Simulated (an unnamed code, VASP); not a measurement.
## One calculation of PbF2, two programs

INCAR

```
SYSTEM = PbF2
PREC = Accurate ; ENCUT = 600
EDIFF = 1E-6 ; ISMEAR = 0
SIGMA = 0.1 ; LREAL = .FALSE.
LASPH = .TRUE. ; NELM = 120
ALGO = Normal ; ISIF = 2
LWAVE = .FALSE. ; LCHARG = .FALSE.
GGA = RE ; IVDW = 12
NBANDS = 21 ; GGA_COMPAT = .FALSE.
```

Contents of KPOINTS:

```
Automatic mesh
0
G
  4 4 4
  0 0 0
```

The input POSCAR:

```
PbF2
1.0
    0.0000000000      2.9579484323      2.9579484323
    2.9579484323      0.0000000000      2.9579484323
    2.9579484323      2.9579484323      0.0000000000
Pb F
1 2
Direct
    0.0000000000      0.0000000000      0.0000000000
    0.7500000000      0.7500000000      0.7500000000
    0.2500000000      0.2500000000      0.2500000000
```

Input for the unnamed code:

```yaml
crystal:
  lattice:
    - [0.0, 2.9579484323, 2.9579484323]
    - [2.9579484323, 0.0, 2.9579484323]
    - [2.9579484323, 2.9579484323, 0.0]
  atoms:
    - { symbol: Pb, position: [0.0, 0.0, 0.0] }
    - { symbol: F, position: [0.75, 0.75, 0.75] }
    - { symbol: F, position: [0.25, 0.25, 0.25] }
basis:
  ecutwfc: 420
kpoints:
  mp_grid: { grid: [4, 4, 4] }
hamiltonian:
  xc: revpbe
  dispersion: d3bj
scf:
  occupations: { method: gaussian, width: 0.1 }
  max_iter: 30
  convergence: { dr2_threshold: "1e-10 eV" }
output:
  forces: true
  stress: true
  eigenvalues: true
```

Alike in both runs: task single point; functional revPBE; dispersion D3(BJ); k mesh 4 × 4 × 4; occupations gaussian, width 0.1 eV; no spin polarisation.

```csv
,VASP,unnamed code
version,VASP 6.6.1,unnamed code
potentials or method,"VASP PAW PBE potentials, release 64 (Pb_d, F)","scalar-relativistic, plane waves, PAW"
plane-wave cutoff (eV),600,420
valence electrons in the cell,28,28
```

|  | VASP | unnamed code | unnamed code less VASP |
| --- | --- | --- | --- |
| gap on the k mesh at the Fermi level (eV) | 4.52 | 4.52 | +0.002 |
| least direct gap on the mesh (eV) | 4.66 | 4.66 | +0.001 |
| pressure (GPa) | 2.8 | 3.0 | +0.27 |

VASP's potentials were made for PBE, not for revPBE.

The k mesh is coarse, so the values compare programs but aren't converged. Neither program's run includes spin-orbit coupling.

Run times:

- unnamed code: 2.4 s of wall time on 1 thread (processor not recorded), started by `dft run input.yaml --threads 1 --pin off --max-ram 1331MiB --backend cpu --events-out ev --progress --plain --runs-dir out`.

Each time is that of a single run on a shared host, so it is rough. A run may also have computed things that aren't shown. The unnamed code was a development build. These times show the scale of the cost.
